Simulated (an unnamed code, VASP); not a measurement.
## One calculation of TiTe2, two programs

INCAR

```
PREC = Accurate ; ENCUT = 520
EDIFF = 1E-6 ; ISMEAR = -1
SIGMA = 0.02 ; LREAL = False
LASPH = True ; NELM = 100
ALGO = Normal ; ISIF = 2
LWAVE = False ; LCHARG = True
LDIPOL = True ; IDIPOL = 3
DIPOL = 0.5 0.5 0.290 ; GGA = PE
LELF = True ; LVHAR = True
LVACPOTAV = True ; NBANDS = 19
```

The input KPOINTS:

```
regular mesh
0
Gamma
  12 12 1
```

The input POSCAR:

```
TiTe2
1.0
    3.7880872521      0.0000000000      0.0000000000
   -1.8940436261      3.2805797921      0.0000000000
    0.0000000000      0.0000000000     31.0348229728
Ti Te
1 2
Direct
    0.0000000000      0.0000000000      0.2899968209
    0.3333333333      0.6666666667      0.3450342379
    0.6666666667      0.3333333333      0.2349594039
```

Input for the unnamed code:

```yaml
crystal:
  lattice:
    - [3.7880872521, 0.0, 0.0]
    - [-1.8940436261, 3.2805797921, 0.0]
    - [0.0, 0.0, 31.0348229728]
  atoms:
    - { symbol: Ti, position: [0.0, 0.0, 0.2899968209] }
    - { symbol: Te, position: [0.3333333333, 0.6666666667, 0.3450342379] }
    - { symbol: Te, position: [0.6666666667, 0.3333333333, 0.2349594039] }
  periodic: [true, true, false]
kpoints:
  mp_grid: { grid: [12, 12, 1] }
  band_path:
    path: [[0.0, 0.0, 0.0], [0.5, 0.0, 0.0], [0.3333333333, 0.3333333333, 0.0]]
    npoints: 1
hamiltonian:
  xc: pbe
scf:
  occupations: { method: fermi_dirac, width: 0.02 }
  n_extra_bands: 4
output:
  forces: true
  stress: true
  eigenvalues: true
```

Alike in both runs: task single point; functional PBE; k mesh 12 × 12 × 1; occupations fermi-dirac, width 0.02 eV; no spin polarisation.

|  | VASP | unnamed code |
| --- | --- | --- |
| version | VASP 6.6.1 | unnamed code |
| potentials or method | VASP PAW PBE potentials, release 64 (Ti_sv, Te) | plane waves, PAW |
| plane-wave cutoff (eV) | 520 | 420 |
| valence electrons in the cell | 24 | 44 |

The unnamed code gave:

| Item | Value |
| --- | --- |
| rms of the force components (eV/Å) | 0.075 |

Estimate VASP's values.

rms of the force components (eV/Å): 0.079.

Atom by atom the forces differ by 0.004 eV/Å (rms over components). VASP's potentials hold 24 valence electrons a cell and the unnamed code's 44, so a difference there can come from the potentials and not from the codes.

Spin-orbit coupling is off throughout.

Run times:

- unnamed code: 8.5 s of wall time on 2 threads of an Arm Neoverse V1, started by `dft run input.yaml --threads 2 --pin off --max-ram 2764MiB --backend cpu --events-out ev --progress --plain --runs-dir out`.

Each time is that of a single run on a shared host, so it is rough. A time includes anything else that the run computed. The unnamed code was a development build. These times show the scale of the cost.
